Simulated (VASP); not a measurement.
Li2Se:

```
Se Li
1.0
     0.00000    2.98235    2.98235
     2.98235    0.00000    2.98235
     2.98235    2.98235    0.00000
Se Li
1 2
Direct
  0.00000 0.00000 0.00000
  0.75000 0.75000 0.75000
  0.25000 0.25000 0.25000
```

Base run:

- Program: VASP 6.6.1
- Functional: r2SCAN
- Potentials or basis: VASP PAW PBE potentials, release 64 (Se, Li_sv)
- Cutoff: 830 eV
- k mesh: 8 × 8 × 8
- Occupations: fermi-dirac, width 0.05 eV
- Spin: no spin polarisation

Its results: band gap on the k mesh 3.45 eV, indirect (least direct gap 4.23 eV); pressure 0.3 GPa.

Q: The run is repeated on the same cell with these changes: functional from r2SCAN to PBEsol; cutoff from 830 eV to 750 eV. What comes out?

A: Band gap on the k mesh 2.82 eV, indirect (least direct gap 3.32 eV); pressure -0.3 GPa.

r2SCAN gives the wider gap, since meta-GGAs in the generalised Kohn-Sham scheme recover part of the derivative discontinuity.

Caveats: the PAW data sets were made with another functional, which shifts forces and pressure a little.

A k mesh can miss the band edges.

Wall time of the runs with 3 atoms in the input: PBEsol single point, 21 s on one MPI rank of Intel Xeon 6975P-C (Granite Rapids); r2SCAN single point, 2.6 min on one MPI rank of Intel Xeon Platinum 8259CL (Skylake/Cascade Lake). The times give a sense of scale, and aren't a controlled comparison. The hosts were shared with other jobs.
